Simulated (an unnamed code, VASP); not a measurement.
**Mn3ZnNi in VASP and in the unnamed code**

File INCAR:

```
SYSTEM = Mn3ZnNi
PREC     = Accurate       ! precision mode
ENCUT    = 600            ! plane-wave cutoff, eV
EDIFF    = 1E-6           ! SCF threshold, eV
ISMEAR   = -4             ! smearing method
SIGMA    = 0.1            ! smearing width, eV
LREAL    = .FALSE.        ! projectors in reciprocal space
LASPH    = .TRUE.         ! aspherical terms in the spheres
NELM     = 120            ! most SCF steps
ALGO     = Normal         ! electronic algorithm
ISIF     = 2              ! what is computed and relaxed
LWAVE    = .FALSE.        ! write WAVECAR
LCHARG   = .TRUE.         ! write CHGCAR
GGA      = PE             ! functional
IVDW     = 13             ! dispersion correction
LELF     = .TRUE.         ! ELF
LVHAR    = .TRUE.       
NBANDS   = 38             ! bands
GGA_COMPAT= .FALSE.
```

Contents of KPOINTS:

```
Automatic mesh
0
G
  5 5 5
  0 0 0
```

POSCAR

```
Mn3ZnNi
1.0
    3.9892460000      0.0000000000      0.0000000000
    0.0000000000      3.9892460000      0.0000000000
    0.0000000000      0.0000000000      3.9892460000
Mn Zn Ni
3 1 1
Direct
    0.0000000000      0.5000000000      0.5000000000
    0.5000000000      0.0000000000      0.5000000000
    0.5000000000      0.5000000000      0.0000000000
    0.0000000000      0.0000000000      0.0000000000
    0.5000000000      0.5000000000      0.5000000000
```

Input for the unnamed code:

```yaml
crystal:
  lattice:
    - [3.989246, 0.0, 0.0]
    - [0.0, 3.989246, 0.0]
    - [0.0, 0.0, 3.989246]
  atoms:
    - { symbol: Mn, position: [0.0, 0.5, 0.5] }
    - { symbol: Mn, position: [0.5, 0.0, 0.5] }
    - { symbol: Mn, position: [0.5, 0.5, 0.0] }
    - { symbol: Zn, position: [0.0, 0.0, 0.0] }
    - { symbol: Ni, position: [0.5, 0.5, 0.5] }
  symmetry: { tolerance: 0.0003 }
kpoints:
  mp_grid: { grid: [5, 5, 5], shift: [0, 0, 0] }
magnetization:
  spin_polarized: false
scf:
  occupations: { method: tetrahedron_uncorrected }
hamiltonian:
  pseudopotentials: { kind: paw }
  xc: pbe
  dispersion: d4
basis:
  ecutwfc: 420
  xc_grid: 4
output:
  forces: true
  stress: true
  eigenvalues: true
  write_density: true
  write_potential: true
  elf: true
  volumetric_format: npy
```

Alike in both runs: task single point; functional PBE; dispersion D4; k mesh 5 × 5 × 5; no spin polarisation.

|  | VASP | unnamed code |
| --- | --- | --- |
| version | VASP 6.6.1 | unnamed code |
| potentials or method | VASP PAW PBE potentials, release 64 (Mn_pv, Zn, Ni) | PAW plane waves |
| plane-wave cutoff (eV) | 600 | 420 |
| occupations | tetrahedron | tetrahedron-uncorrected |
| valence electrons in the cell | 61 | 75 |

VASP gave:

```
gap on the k mesh at the Fermi level (eV) : none
pressure (GPa)                            : 24.4
```

**Question.** Which values does the unnamed code return?

**Answer.** gap on the k mesh at the Fermi level (eV): none; pressure (GPa): 24.2.

A gap of «none» marks a metal or a gap that the smearing closes. VASP's potentials hold 61 valence electrons a cell and the unnamed code's 75, so a difference there can come from the potentials and not from the codes. The unnamed code's warnings: band table not solved further.

Cost of the runs:

- unnamed code: 4.1 s of wall time on 1 thread of an Arm Neoverse V2, started by `dft run input.yaml --threads 1 --pin off --max-ram 2560MiB --backend cpu --events-out ev --progress --plain --runs-dir out`.

Each run was timed once on a shared host, so it is rough. A run may also have computed things that aren't shown. The unnamed code was a development build.
